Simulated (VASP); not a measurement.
The system is InCu3O3.

```
CELL_PARAMETERS angstrom
3.30000 0.00000 0.00000
-1.65000 2.85788 0.00000
0.00000 0.00000 9.60000
ATOMIC_POSITIONS crystal
In 0.00000 0.00000 0.00000
Cu 0.33333 0.66667 0.31000
Cu 0.33333 0.66667 0.69000
Cu 0.00000 0.00000 0.50000
O 0.33333 0.66667 0.12000
O 0.33333 0.66667 0.50000
O 0.33333 0.66667 0.88000
```

- Program: VASP 6.6.1
- Task: relaxation of cell and atoms
- Functional: PBE
- Potentials or basis: VASP PAW PBE potentials, release 64 (In_d, Cu, O)
- Cutoff: 600 eV
- k mesh: 4 × 4 × 2
- Occupations: gaussian, width 0.15 eV
- Spin: collinear spin
- Starting moments: [0.0, 1.0, 1.0, 1.0, 0.0, 0.0, 0.0] μB

At the start: pressure 10.4 GPa; volume 12.93 Å³/atom.

**Question.** How do energy, volume and symmetry change on relaxing?

**Answer.** Over 5 steps the energy falls by 39.9 meV/atom and the volume is 13.85 Å³/atom (+7.1 %); space group P-6m2 (No. 187, to 0.1 Å) before and after; moment 0.00 μB per cell.

The path:
| step | energy change (eV) | largest force (eV/Å) | pressure (GPa) | volume (Å³) |
| --- | --- | --- | --- | --- |
| 1 | 0.0000 | 1.1823 | 10.40 | 90.54 |
| 2 | -0.1558 | 0.5066 | -5.21 | 101.94 |
| 3 | -0.2782 | 0.1390 | 0.02 | 97.00 |
| 4 | -0.2782 | 0.1268 | 0.14 | 96.86 |
| 5 | -0.2791 | 0.0698 | 0.06 | 96.98 |

Final structure:
```
CELL_PARAMETERS angstrom
3.35303 0.00000 0.00000
-1.67651 2.90381 0.00000
0.00000 0.00000 9.96005
ATOMIC_POSITIONS crystal
In 0.00000 0.00000 0.00000
Cu 0.33333 0.66667 0.30854
Cu 0.33333 0.66667 0.69146
Cu 0.00000 0.00000 0.50000
O 0.33333 0.66667 0.12361
O 0.33333 0.66667 0.50000
O 0.33333 0.66667 0.87639
```

Caveat: the k points lie up to 0.54 Å⁻¹ apart in the final cell; the relaxation stopped at a loose force limit of 0.08 eV/Å, so its end isn't a converged minimum.

Cost: the PBE cell relaxation behind this (7 atoms in its input) took 6.3 min (wall time) on one MPI rank of Intel Xeon 6975P-C (Granite Rapids). Command: `mpirun -np 1 vasp_std > vasp.out`. The host was shared with other jobs, which can slow a run.
